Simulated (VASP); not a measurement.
# MgS (Fm-3m) in VASP: single point with PBE

Aim: the single point of MgS with PBE.

All numbers are computed with VASP 6.6.1; they aren't measurements. Logs are shortened: lines on timing, memory, paths and dates and some standing lists are left out, and cuts for length are marked.

### Step 1. The cell of the first run

Symmetry: Fm-3m, No. 225, cubic system. Conventional cell: a = 5.230 Å, b = 5.230 Å, c = 5.230 Å, α = 90.00°, β = 90.00°, γ = 90.00°. Mg (site symmetry m-3m) has 6 S at 2.61 Å within 3.4 Å. Within 3.4 Å of S (site symmetry m-3m) lie 6 Mg at 2.61 Å.

### Step 2. Single point, PBE

Input file INCAR:

```
SYSTEM = MgS
  ALGO = Normal
  EDIFF = 1E-6
  ENCUT = 600
  GGA = PE
  GGA_COMPAT = .False.
  ISIF = 2
  ISMEAR = 0
  LASPH = .True.
  LCHARG = .True.
  LELF = .True.
  LREAL = .False.
  LVHAR = .True.
  LWAVE = .False.
  NBANDS = 16
  NELM = 120
  PREC = Accurate
  SIGMA = 0.02
```

Input file KPOINTS:

```
k-points
0
Gamma
  6 6 6
  0 0 0
```

Input file POSCAR:

```
MgS
1.0
    3.6978439124      0.0000000000      0.0000000000
    0.0000000000      3.6978439124      0.0000000000
    0.0000000000      0.0000000000      5.2295410044
Mg S
2 2
Direct
    0.0000000000      0.0000000000      0.0000000000
    0.5000000000      0.5000000000      0.5000000000
    0.5000000000      0.5000000000      0.0000000000
    0.0000000000      0.0000000000      0.5000000000
```

Potentials or basis: VASP PAW PBE potentials, release 64 (Mg, S).

On the command line:

```sh
$ cat potpaw_PBE.64/Mg/POTCAR potpaw_PBE.64/S/POTCAR > POTCAR
$ mpirun -np 1 vasp_std > vasp.out
```

OUTCAR:

```text
SYSTEM = MgS
   EDIFF = 1E-6
   ENCUT = 600
   GGA = PE
   ISIF = 2
   ISMEAR = 0
   LASPH = .True.
   LREAL = .False.
   NELM = 120
   PREC = Accurate

 ion  position               nearest neighbor table
   1  0.000  0.000  0.000-   4 2.61   4 2.61   3 2.61   3 2.61   3 2.61   3 2.61
   2  0.500  0.500  0.500-   3 2.61   3 2.61   4 2.61   4 2.61   4 2.61   4 2.61
   3  0.500  0.500  0.000-   2 2.61   2 2.61   1 2.61   1 2.61   1 2.61   1 2.61
   4  0.000  0.000  0.500-   1 2.61   1 2.61   2 2.61   2 2.61   2 2.61   2 2.61

  LATTYP: Found a simple tetragonal cell.
 ALAT       =     3.6978439124
 C/A-ratio  =     1.4142135602

  Lattice vectors:

 A1 = (   3.6978439124,   0.0000000000,   0.0000000000)
 A2 = (   0.0000000000,   3.6978439124,   0.0000000000)
 A3 = (   0.0000000000,   0.0000000000,   5.2295410044)

Analysis of symmetry for initial positions (statically):
=====================================================================
 Subroutine PRICEL returns following result:

  LATTYP: Found a face centered cubic cell.
 ALAT       =     5.2295410084

  Lattice vectors:

 A1 = (  -1.8489219562,  -1.8489219562,  -2.6147705022)
 A2 = (   1.8489219562,  -1.8489219562,  -2.6147705022)
 A3 = (   0.0000000000,  -3.6978439124,  -0.0000000000)

   2 primitive cells build up your supercell.

 Routine SETGRP: Setting up the symmetry group for a
 simple tetragonal supercell.

 Subroutine GETGRP returns: Found 16 space group operations
 (whereof 16 operations were pure point group operations)
 out of a pool of 16 trial point group operations.

The static configuration has the point symmetry D_4h.

Analysis of symmetry for dynamics (positions and initial velocities):
=====================================================================
 Subroutine PRICEL returns following result:

  LATTYP: Found a face centered cubic cell.
 ALAT       =     5.2295410084

  Lattice vectors:

 A1 = (  -1.8489219562,  -1.8489219562,  -2.6147705022)
 A2 = (   1.8489219562,  -1.8489219562,  -2.6147705022)
 A3 = (   0.0000000000,  -3.6978439124,  -0.0000000000)

   2 primitive cells build up your supercell.

 Routine SETGRP: Setting up the symmetry group for a
 simple tetragonal supercell.

 Subroutine GETGRP returns: Found 16 space group operations
 (whereof 16 operations were pure point group operations)
 out of a pool of 16 trial point group operations.

The dynamic configuration has the point symmetry D_4h.

 Subroutine INISYM returns: Found 16 space group operations
 (whereof 16 operations are pure point group operations),
 and found     2 'primitive' translations

----------------------------------------------------------------------------------------

                                     Primitive cell

  volume of cell :      35.7545

  direct lattice vectors                    reciprocal lattice vectors
    -1.848921956 -1.848921956 -2.614770502    -0.270427856  0.000000000 -0.191221371
     1.848921956 -1.848921956 -2.614770502     0.270427856  0.000000000 -0.191221371
     0.000000000 -3.697843912 -0.000000000    -0.000000000 -0.270427856  0.191221371

  length of vectors
     3.697843910  3.697843910  3.697843912     0.331205130  0.331205130  0.331205130

  position of ions in fractional coordinates (direct lattice)
     0.000000000  0.000000000  0.000000000
     0.500000000  0.500000000  0.500000000

  ion indices of the primitive-cell ions
   primitive index   ion index
                 1           1
                 2           4

----------------------------------------------------------------------------------------

 KPOINTS: k-points

Automatic generation of k-mesh.
 Grid dimensions read from file:
 generate k-points for:    6    6    6

 Generating k-lattice:

  Cartesian coordinates                     Fractional coordinates (reciprocal lattice)
     0.045071309  0.000000000  0.000000000     0.166666667  0.000000000  0.000000000
     0.000000000  0.045071309  0.000000000     0.000000000  0.166666667  0.000000000
     0.000000000  0.000000000  0.031870228     0.000000000  0.000000000  0.166666667

  Length of vectors
     0.045071309  0.045071309  0.031870228

  Shift w.r.t. Gamma in fractional coordinates (k-lattice)
     0.000000000  0.000000000  0.000000000

 Subroutine IBZKPT returns following result:
 ===========================================

 Found     40 irreducible k-points:

 Following reciprocal coordinates:
            Coordinates               Weight
  0.000000  0.000000  0.000000      1.000000
  0.166667  0.000000  0.000000      4.000000
  0.333333  0.000000  0.000000      4.000000
  0.500000  0.000000  0.000000      2.000000
  0.166667  0.166667  0.000000      4.000000
  0.333333  0.166667  0.000000      8.000000
[... 16 lines left out ...]
  0.333333  0.000000  0.333333      8.000000
  0.500000  0.000000  0.333333      4.000000
 [... further k-points ...]
   k-points           NKPTS =     40   k-points in BZ     NKDIM =     40   number of bands    NBANDS=     16
   number of dos      NEDOS =    301   number of ions     NIONS =      4
   total plane-waves  NPLWV =  37800
   dimension x,y,z NGX =    30 NGY =   30 NGZ =   42
   dimension x,y,z NGXF=    60 NGYF=   60 NGZF=   84
   ions per type =               2   2
   NGX,Y,Z   is equivalent  to a cutoff of  13.49, 13.49, 13.35 a.u.
   NGXF,Y,Z  is equivalent  to a cutoff of  26.97, 26.97, 26.70 a.u.
 SYSTEM =  MgS
   PREC   = accura    normal or accurate (medium, high low for compatibility)
   ISTART =      0    job   : 0-new  1-cont  2-samecut
   ICHARG =      2    charge: 1-file 2-atom 10-const
   ISPIN  =      1    spin polarized calculation?
   LNONCOLLINEAR =      F non collinear calculations
   LSORBIT =      F    spin-orbit coupling
   LASPH  =      T    aspherical Exc in radial PAW
   ENCUT  =  600.0 eV  44.10 Ry    6.64 a.u.   7.39  7.39 10.44*2*pi/ulx,y,z
   NELM   =    120;   NELMIN=  2; NELMDL= -5     # of ELM steps
   EDIFF  = 0.1E-05   stopping-criterion for ELM
   LREAL  =      F    real-space projection
   EDIFFG = 0.1E-04   stopping-criterion for IOM
   NSW    =      0    number of steps for IOM
   IBRION =     -1    ionic relax: 0-MD 1-quasi-New 2-CG
   NFREE  =      0    steps in history (QN), initial steepest desc. (CG)
   ISIF   =      2    stress and relaxation
   ISYM   =      2    0-nonsym 1-usesym 2-fastsym
   POTIM  = 0.5000    time-step for ionic-motion
   TEBEG  =    0.0;   TEEND  =   0.0 temperature during run
   PSTRESS=    0.0 pullay stress
   NELECT =      16.0000    total number of electrons
   NUPDOWN=      -1.0000    fix difference up-down
   EMIN   =  10.00;   EMAX   =-10.00  energy-range for DOS
   EFERMI =   0.00;   METHOD = LEGACY
   ISMEAR =     0;   SIGMA  =   0.02  broadening in eV -4-tet -1-fermi 0-gaus
   EFERMI_NEDOS =   21; number of points for ismear=-14 and -15
   IALGO  =     38    algorithm
   IMIX   =      4    mixing-type and parameters
     AMIX     =   0.40;   BMIX     =  1.00
     AMIX_MAG =   1.60;   BMIX_MAG =  1.00
  volume/ion in A,a.u.               =      17.88       120.64
  Fermi-wavevector in a.u.,A,eV,Ry     =   0.993866  1.878135 13.439427  0.987770
  Thomas-Fermi vector in A             =   2.125778
   LORBIT       =      0    0 simple, 1 ext, 2 COOP (PROOUT), +10 PAW based schemes
   GGA     = PE    functional components
   LHFCALC =     F    Hartree Fock is set to
   AEXX    =    0.0000 exact exchange contribution
   IVDW    =     0    specifies the selected vdW correction
   LEPSILON=     F    determine dielectric tensor
   LRPA    =     F    only Hartree local field effects (RPA)
 non-spin polarized calculation
 Gauss-broadening in eV      SIGMA  =   0.02
  energy-cutoff  :      600.00
  volume of cell :       71.51
 maximum number of plane-waves:      2429
 NGX is ok and might be reduce to    30

 number of electron      16.0000002 magnetization

 Free energy of the ion-electron system (eV)
  ---------------------------------------------------
  ext. energy  EPLUGINS =         0.00000000
  ---------------------------------------------------
  free energy    TOTEN  =       -17.00515238 eV

  energy without entropy =      -17.00515238  energy(sigma->0) =      -17.00515238

 E-fermi :   3.7123     XC(G=0):  -9.6260

 val. band max:        3.5922019707   @ k =   0.0000   0.0000   0.0000
 cond. band min:       6.3340763130   @ k =   0.5000   0.5000   0.0000
 fundamental gap:      2.7418743423
 Fermi energy:         3.7122912268

 k-point     1 :       0.0000    0.0000    0.0000
  band No.  band energies     occupation
      1      -8.9896      2.00000
      2      -7.3629      2.00000
      3      -0.5223      2.00000
      4       1.9435      2.00000
      5       1.9435      2.00000
      6       3.5920      2.00000
[... 8 lines left out ...]
     15      13.9238      0.00000
     16      13.9238      0.00000

 k-point     2 :       0.1667    0.0000    0.0000
  band No.  band energies     occupation
      1      -8.8155      2.00000
      2      -7.3506      2.00000
      3      -0.3010      2.00000
      4       1.0732      2.00000
      5       2.0889      2.00000
      6       2.4996      2.00000
[... 8 lines left out ...]
     15      12.7066      0.00000
     16      13.7069      0.00000

 k-point     3 :       0.3333    0.0000    0.0000
  band No.  band energies     occupation
      1      -8.3515      2.00000
      2      -7.4297      2.00000
      3       0.0288      2.00000
      4       0.3396      2.00000
      5       0.9148      2.00000
      6       2.4117      2.00000
[... 8 lines left out ...]
     15      12.4445      0.00000
     16      12.7125      0.00000
[... 362 lines left out ...]
 k-point    23 :       0.3333    0.0000    0.3333
  band No.  band energies     occupation
      1      -8.1143      2.00000
      2      -7.6465      2.00000
      3      -0.7533      2.00000
      4      -0.1903      2.00000
      5       2.0416      2.00000
      6       2.6959      2.00000
[... 8 lines left out ...]
     15      12.7989      0.00000
     16      12.9440      0.00000

 k-point    24 :       0.5000    0.0000    0.3333
  band No.  band energies     occupation
      1      -7.7404      2.00000
      2      -7.7404      2.00000
      3      -0.9652      2.00000
      4      -0.9652      2.00000
      5       2.6502      2.00000
      6       2.6502      2.00000
[... 8 lines left out ...]
     15      13.6747      0.00000
     16      13.6747      0.00000

 [... further k-points ...]

------------------------ aborting loop because EDIFF is reached ----------------------------------------

  FORCE on cell =-STRESS in cart. coord.  units (eV):
  Direction    XX          YY          ZZ          XY          YZ          ZX
  --------------------------------------------------------------------------------------
  -------------------------------------------------------------------------------------
  Total       -0.1081877     -0.1081877     -0.1258313      0.0000000      0.0000000     -0.0000000
  in kB       -2.4239738     -2.4239738     -2.8192822      0.0000000      0.0000000     -0.0000000
  external PRESSURE =      -2.5557433 kB  Pullay stress =       0.0000000 kB

 VOLUME and BASIS-vectors are now :
 -----------------------------------------------------------------------------
  energy-cutoff  :      600.00
  volume of cell :       71.51
      direct lattice vectors                 reciprocal lattice vectors
     3.697843912  0.000000000  0.000000000     0.270427856  0.000000000  0.000000000
     0.000000000  3.697843912  0.000000000     0.000000000  0.270427856  0.000000000
     0.000000000  0.000000000  5.229541004     0.000000000  0.000000000  0.191221371

 POSITION                                       TOTAL-FORCE (eV/Angst)
 -----------------------------------------------------------------------------------
      0.00000      0.00000      0.00000         0.000000      0.000000     -0.000000
      1.84892      1.84892      2.61477        -0.000000     -0.000000     -0.000000
      1.84892      1.84892      0.00000        -0.000000     -0.000000      0.000000
      0.00000      0.00000      2.61477         0.000000      0.000000     -0.000000
 -----------------------------------------------------------------------------------
    total drift:                                0.000000      0.000000      0.000000

  FREE ENERGIE OF THE ION-ELECTRON SYSTEM (eV)
  ---------------------------------------------------
  free  energy   TOTEN  =       -17.0051523775 eV

  energy  without entropy=      -17.0051523775  energy(sigma->0) =      -17.00515238
```

Wall time 70 s (1 thread of Intel Xeon 8481C, shared host); peak memory 0.21 GiB.

Results:

```yaml
Free_energy: -17.0052 eV
Pressure: -0.3 GPa
Band_gap_on_the_k_mesh: 2.74 eV
```

Levels at points of the mesh, in eV from the valence-band top:
| k point | band 5 | band 6 | band 7 | band 8 | band 9 | band 10 | band 11 | band 12 |
| --- | --- | --- | --- | --- | --- | --- | --- | --- |
| (0.00, 0.00, 0.00) | -1.65 | 0.00 | 0.00 | 0.00 | 2.74 | 3.59 | 4.44 | 7.96 |
| (0.50, 0.00, 0.00) | -2.28 | -2.28 | -0.61 | -0.61 | 5.66 | 5.66 | 7.47 | 7.47 |
| (0.50, 0.50, 0.00) | -1.65 | -1.65 | -1.65 | -1.65 | 2.74 | 2.74 | 4.44 | 4.44 |
| (0.00, 0.00, 0.50) | -0.95 | -0.95 | -0.95 | -0.95 | 4.94 | 4.94 | 5.66 | 5.66 |
| (0.50, 0.00, 0.50) | -0.57 | -0.57 | -0.57 | -0.57 | 4.53 | 4.53 | 6.89 | 6.89 |
| (0.50, 0.50, 0.50) | -3.16 | -3.16 | -2.32 | -2.32 | 5.19 | 5.19 | 7.93 | 7.93 |
